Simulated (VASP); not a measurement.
# Bi3O (I4/mmm) in VASP: single point with PBE

Aim: the single point of Bi3O with PBE.

Program: VASP 6.6.1. These are calculated values, not measurements. Logs are shortened: lines on timing, memory, paths and dates and some standing lists are left out, and cuts for length are marked.

### 1 The cell of the first run

The structure is tetragonal, space group I4/mmm (No. 139). Conventional cell: a = 4.218 Å, b = 4.218 Å, c = 11.775 Å, α = 90.00°, β = 90.00°, γ = 90.00°. Within 3.3 Å of Bi (site symmetry 4mm) lie 1 O at 2.33 Å and 4 Bi at 3.22 Å. Bi (site symmetry 4/mmm) has 4 O at 2.98 Å and 10 Bi at 3.56 to 3.79 Å within 3.9 Å. Within 3.1 Å of O (site symmetry 4/mmm) lie 6 Bi at 2.33 to 2.98 Å.

The cell was generated, and may not be a known phase.

### 2 Single point, PBE

INCAR reads:

```
SYSTEM = Bi3O
PREC = Accurate
ENCUT = 600
EDIFF = 1E-6
ISMEAR = 0
SIGMA = 0.2
LREAL = .False.
LASPH = .True.
NELM = 120
ALGO = Normal
ISIF = 2
LWAVE = .False.
LCHARG = .False.
GGA = PE
NBANDS = 34
GGA_COMPAT = .False.
```

KPOINTS reads:

```
regular mesh
0
Gamma
  5 5 5
  0 0 0
```

POSCAR reads:

```
Bi3O
1.0
   -2.1091388128      2.1091388128      5.8872956497
    2.1091388128     -2.1091388128      5.8872956497
    2.1091388128      2.1091388128     -5.8872956497
Bi O
3 1
Direct
    0.6980779018      0.6980779018      0.0000000000
    0.3019220982      0.3019220982      0.0000000000
    0.0000000000      0.0000000000      0.0000000000
    0.5000000000      0.5000000000      0.0000000000
```

Potentials or basis: VASP PAW PBE potentials, release 64 (Bi_d, O).

Command:

```bash
$ cat potpaw_PBE.64/Bi_d/POTCAR potpaw_PBE.64/O/POTCAR > POTCAR
$ mpirun -np 1 vasp_std > vasp.out
```

OUTCAR:

```text
SYSTEM = Bi3O
   PREC = Accurate
   ENCUT = 600
   EDIFF = 1E-6
   ISMEAR = 0
   LREAL = .False.
   LASPH = .True.
   NELM = 120
   ISIF = 2
   GGA = PE

 ion  position               nearest neighbor table
   1  0.698  0.698  0.000-   4 2.33   2 3.22   2 3.22   2 3.22   2 3.22   3 3.56   3 3.79   3 3.79
                             3 3.79   3 3.79
   2  0.302  0.302  0.000-   4 2.33   1 3.22   1 3.22   1 3.22   1 3.22   3 3.56   3 3.79   3 3.79
                             3 3.79   3 3.79
   3  0.000  0.000  0.000-   1 3.56   2 3.56   1 3.79   1 3.79   1 3.79   2 3.79   2 3.79   2 3.79
                             1 3.79   2 3.79
   4  0.500  0.500  0.000-   1 2.33   2 2.33

  LATTYP: Found a body centered tetragonal cell.
 ALAT       =     4.2182776256
 C/A-ratio  =     2.7913267794

  Lattice vectors:

 A1 = (  -2.1091388128,   2.1091388128,   5.8872956497)
 A2 = (   2.1091388128,  -2.1091388128,   5.8872956497)
 A3 = (   2.1091388128,   2.1091388128,  -5.8872956497)

Analysis of symmetry for initial positions (statically):
=====================================================================
 Subroutine PRICEL returns:
 Original cell was already a primitive cell.

 Routine SETGRP: Setting up the symmetry group for a
 body centered tetragonal supercell.

 Subroutine GETGRP returns: Found 16 space group operations
 (whereof 16 operations were pure point group operations)
 out of a pool of 16 trial point group operations.

The static configuration has the point symmetry D_4h.

Analysis of symmetry for dynamics (positions and initial velocities):
=====================================================================
 Subroutine PRICEL returns:
 Original cell was already a primitive cell.

 Routine SETGRP: Setting up the symmetry group for a
 body centered tetragonal supercell.

 Subroutine GETGRP returns: Found 16 space group operations
 (whereof 16 operations were pure point group operations)
 out of a pool of 16 trial point group operations.

The dynamic configuration has the point symmetry D_4h.

 Subroutine INISYM returns: Found 16 space group operations
 (whereof 16 operations are pure point group operations),
 and found     1 'primitive' translations

----------------------------------------------------------------------------------------

                                     Primitive cell

  volume of cell :     104.7578

  direct lattice vectors                    reciprocal lattice vectors
    -2.109138813  2.109138813  5.887295650     0.000000000  0.237063581  0.084928638
     2.109138813 -2.109138813  5.887295650     0.237063581  0.000000000  0.084928638
     2.109138813  2.109138813 -5.887295650     0.237063581  0.237063581  0.000000000

  length of vectors
     6.599786597  6.599786597  6.599786597     0.251817424  0.251817424  0.335258532

  position of ions in fractional coordinates (direct lattice)
     0.698077902  0.698077902  0.000000000
     0.301922098  0.301922098  0.000000000
     0.000000000  0.000000000  0.000000000
     0.500000000  0.500000000  0.000000000

  ion indices of the primitive-cell ions
   primitive index   ion index
                 1           1
                 2           2
                 3           3
                 4           4

----------------------------------------------------------------------------------------

 KPOINTS: regular mesh

Automatic generation of k-mesh.
 Grid dimensions read from file:
 generate k-points for:    5    5    5

 Generating k-lattice:

  Cartesian coordinates                     Fractional coordinates (reciprocal lattice)
     0.000000000  0.047412716  0.016985728     0.200000000  0.000000000  0.000000000
     0.047412716  0.000000000  0.016985728     0.000000000  0.200000000  0.000000000
     0.047412716  0.047412716  0.000000000     0.000000000  0.000000000  0.200000000

  Length of vectors
     0.050363485  0.050363485  0.067051706

  Shift w.r.t. Gamma in fractional coordinates (k-lattice)
     0.000000000  0.000000000  0.000000000

 Subroutine IBZKPT returns following result:
 ===========================================

 Found     18 irreducible k-points:

 Following reciprocal coordinates:
            Coordinates               Weight
  0.000000  0.000000  0.000000      1.000000
  0.200000 -0.000000  0.000000      8.000000
  0.400000 -0.000000  0.000000      8.000000
  0.200000  0.200000  0.000000      8.000000
  0.400000  0.200000  0.000000     16.000000
 -0.400000  0.200000 -0.000000     16.000000
[... 10 lines left out ...]
 -0.400000  0.400000  0.400000      4.000000
 -0.400000 -0.400000  0.400000      2.000000
   k-points           NKPTS =     18   k-points in BZ     NKDIM =     18   number of bands    NBANDS=     34
   number of dos      NEDOS =    301   number of ions     NIONS =      4
   total plane-waves  NPLWV = 157464
   dimension x,y,z NGX =    54 NGY =   54 NGZ =   54
   dimension x,y,z NGXF=   108 NGYF=  108 NGZF=  108
   ions per type =               3   1
   NGX,Y,Z   is equivalent  to a cutoff of  13.60, 13.60, 13.60 a.u.
   NGXF,Y,Z  is equivalent  to a cutoff of  27.20, 27.20, 27.20 a.u.
 SYSTEM =  Bi3O
   PREC   = accura    normal or accurate (medium, high low for compatibility)
   ISTART =      0    job   : 0-new  1-cont  2-samecut
   ICHARG =      2    charge: 1-file 2-atom 10-const
   ISPIN  =      1    spin polarized calculation?
   LNONCOLLINEAR =      F non collinear calculations
   LSORBIT =      F    spin-orbit coupling
   LASPH  =      T    aspherical Exc in radial PAW
   ENCUT  =  600.0 eV  44.10 Ry    6.64 a.u.  13.18 13.18 13.18*2*pi/ulx,y,z
   NELM   =    120;   NELMIN=  2; NELMDL= -5     # of ELM steps
   EDIFF  = 0.1E-05   stopping-criterion for ELM
   LREAL  =      F    real-space projection
   EDIFFG = 0.1E-04   stopping-criterion for IOM
   NSW    =      0    number of steps for IOM
   IBRION =     -1    ionic relax: 0-MD 1-quasi-New 2-CG
   NFREE  =      0    steps in history (QN), initial steepest desc. (CG)
   ISIF   =      2    stress and relaxation
   ISYM   =      2    0-nonsym 1-usesym 2-fastsym
   POTIM  = 0.5000    time-step for ionic-motion
   TEBEG  =    0.0;   TEEND  =   0.0 temperature during run
   PSTRESS=    0.0 pullay stress
   NELECT =      51.0000    total number of electrons
   NUPDOWN=      -1.0000    fix difference up-down
   EMIN   =  10.00;   EMAX   =-10.00  energy-range for DOS
   EFERMI =   0.00;   METHOD = LEGACY
   ISMEAR =     0;   SIGMA  =   0.20  broadening in eV -4-tet -1-fermi 0-gaus
   EFERMI_NEDOS =   21; number of points for ismear=-14 and -15
   IALGO  =     38    algorithm
   IMIX   =      4    mixing-type and parameters
     AMIX     =   0.40;   BMIX     =  1.00
     AMIX_MAG =   1.60;   BMIX_MAG =  1.00
  volume/ion in A,a.u.               =      26.19       176.74
  Fermi-wavevector in a.u.,A,eV,Ry     =   1.287863  2.433707 22.566485  1.658590
  Thomas-Fermi vector in A             =   2.419851
   LORBIT       =      0    0 simple, 1 ext, 2 COOP (PROOUT), +10 PAW based schemes
   GGA     = PE    functional components
   LHFCALC =     F    Hartree Fock is set to
   AEXX    =    0.0000 exact exchange contribution
   IVDW    =     0    specifies the selected vdW correction
   LEPSILON=     F    determine dielectric tensor
   LRPA    =     F    only Hartree local field effects (RPA)
 non-spin polarized calculation
 Gauss-broadening in eV      SIGMA  =   0.20
  energy-cutoff  :      600.00
  volume of cell :      104.76
 maximum number of plane-waves:      3512
 NGX is ok and might be reduce to    54

 number of electron      51.0000001 magnetization

 Free energy of the ion-electron system (eV)
  ---------------------------------------------------
  ext. energy  EPLUGINS =         0.00000000
  ---------------------------------------------------
  free energy    TOTEN  =       -16.92843475 eV

  energy without entropy =      -16.87580517  energy(sigma->0) =      -16.90211996

 E-fermi :   7.2004     XC(G=0): -10.1475

 val. band max:        7.1784751641   @ k =   0.4000  -0.0000   0.0000
 cond. band min:       7.2124840036   @ k =   0.2000  -0.0000   0.0000
 fundamental gap:      0.0340088395
 Fermi energy:         7.2003766455

 k-point     1 :       0.0000    0.0000    0.0000
  band No.  band energies     occupation
      1     -16.1387      2.00000
      2     -16.1072      2.00000
      3     -16.0252      2.00000
      4     -16.0252      2.00000
      5     -15.9965      2.00000
      6     -15.9671      2.00000
[... 26 lines left out ...]
     33      12.2553      0.00000
     34      14.9040      0.00000

 k-point     2 :       0.2000   -0.0000    0.0000
  band No.  band energies     occupation
      1     -16.1341      2.00000
      2     -16.1084      2.00000
      3     -16.0272      2.00000
      4     -16.0267      2.00000
      5     -15.9980      2.00000
      6     -15.9677      2.00000
[... 26 lines left out ...]
     33      13.1993      0.00000
     34      15.4670      0.00000

 k-point     3 :       0.4000   -0.0000    0.0000
  band No.  band energies     occupation
      1     -16.1267      2.00000
      2     -16.1129      2.00000
      3     -16.0325      2.00000
      4     -16.0312      2.00000
      5     -16.0009      2.00000
      6     -15.9480      2.00000
[... 26 lines left out ...]
     33      15.1521      0.00000
     34      15.2115      0.00000

 k-point     4 :       0.2000    0.2000    0.0000
  band No.  band energies     occupation
      1     -16.1292      2.00000
      2     -16.1126      2.00000
      3     -16.0315      2.00000
      4     -16.0297      2.00000
      5     -16.0037      2.00000
      6     -15.9610      2.00000
[... 26 lines left out ...]
     33      14.6747      0.00000
     34      15.2283      0.00000

 k-point     5 :       0.4000    0.2000    0.0000
  band No.  band energies     occupation
      1     -16.1215      2.00000
      2     -16.1203      2.00000
      3     -16.0348      2.00000
      4     -16.0323      2.00000
      5     -16.0033      2.00000
      6     -15.9396      2.00000
[... 399 lines left out ...]
 k-point    16 :      -0.2000   -0.2000    0.2000
  band No.  band energies     occupation
      1     -16.1389      2.00000
      2     -16.1064      2.00000
      3     -16.0272      2.00000
      4     -16.0272      2.00000
      5     -16.0119      2.00000
      6     -15.9683      2.00000
[... 26 lines left out ...]
     33      12.3089      0.00000
     34      15.4565      0.00000

 k-point    17 :      -0.4000    0.4000    0.4000
  band No.  band energies     occupation
      1     -16.1344      2.00000
      2     -16.1082      2.00000
      3     -16.0388      2.00000
      4     -16.0361      2.00000
      5     -16.0320      2.00000
      6     -15.9571      2.00000
[... 26 lines left out ...]
     33      13.4172      0.00000
     34      14.2992      0.00000

 k-point    18 :      -0.4000   -0.4000    0.4000
  band No.  band energies     occupation
      1     -16.1393      2.00000
      2     -16.1049      2.00000
      3     -16.0384      2.00000
      4     -16.0303      2.00000
      5     -16.0303      2.00000
      6     -15.9703      2.00000
[... 26 lines left out ...]
     33      13.4467      0.00000
     34      14.9404      0.00000

------------------------ aborting loop because EDIFF is reached ----------------------------------------

  FORCE on cell =-STRESS in cart. coord.  units (eV):
  Direction    XX          YY          ZZ          XY          YZ          ZX
  --------------------------------------------------------------------------------------
  -------------------------------------------------------------------------------------
  Total       -0.1693410     -0.1693410      0.5023930      0.0000000      0.0000000      0.0000000
  in kB       -2.5899216     -2.5899216      7.6836572      0.0000000      0.0000000      0.0000000
  external PRESSURE =       0.8346047 kB  Pullay stress =       0.0000000 kB

 VOLUME and BASIS-vectors are now :
 -----------------------------------------------------------------------------
  energy-cutoff  :      600.00
  volume of cell :      104.76
      direct lattice vectors                 reciprocal lattice vectors
    -2.109138813  2.109138813  5.887295650     0.000000000  0.237063581  0.084928638
     2.109138813 -2.109138813  5.887295650     0.237063581  0.000000000  0.084928638
     2.109138813  2.109138813 -5.887295650     0.237063581  0.237063581  0.000000000

 POSITION                                       TOTAL-FORCE (eV/Angst)
 -----------------------------------------------------------------------------------
      0.00000      0.00000      8.21958         0.000000      0.000000      0.090676
      0.00000      0.00000      3.55501        -0.000000     -0.000000     -0.090676
      0.00000      0.00000      0.00000        -0.000000     -0.000000     -0.000000
      0.00000      0.00000      5.88730        -0.000000     -0.000000      0.000000
 -----------------------------------------------------------------------------------
    total drift:                                0.000000     -0.000000      0.000000

  FREE ENERGIE OF THE ION-ELECTRON SYSTEM (eV)
  ---------------------------------------------------
  free  energy   TOTEN  =       -16.9284347474 eV

  energy  without entropy=      -16.8758051718  energy(sigma->0) =      -16.90211996
```

It took 4.5 min on 1 thread of Intel Xeon 8481C, shared host; peak memory 0.41 GiB.

Results:

```
Free energy            : -16.9284 eV
Pressure               : 0.1 GPa
Largest force          : 0.091 eV/Å
Band gap on the k mesh : zero (an odd number of electrons rules out a gap without spin polarisation)
```

Forces on the atoms (eV/Å):
```
Bi   0.000  0.000  0.091
Bi   0.000  0.000 -0.091
Bi   0.000  0.000  0.000
O    0.000  0.000  0.000
```

Caveat: spin-orbit coupling is left out, which moves the levels of the heavy elements.

The gap in the log of VASP goes by the Fermi energy; the results here count the filled bands.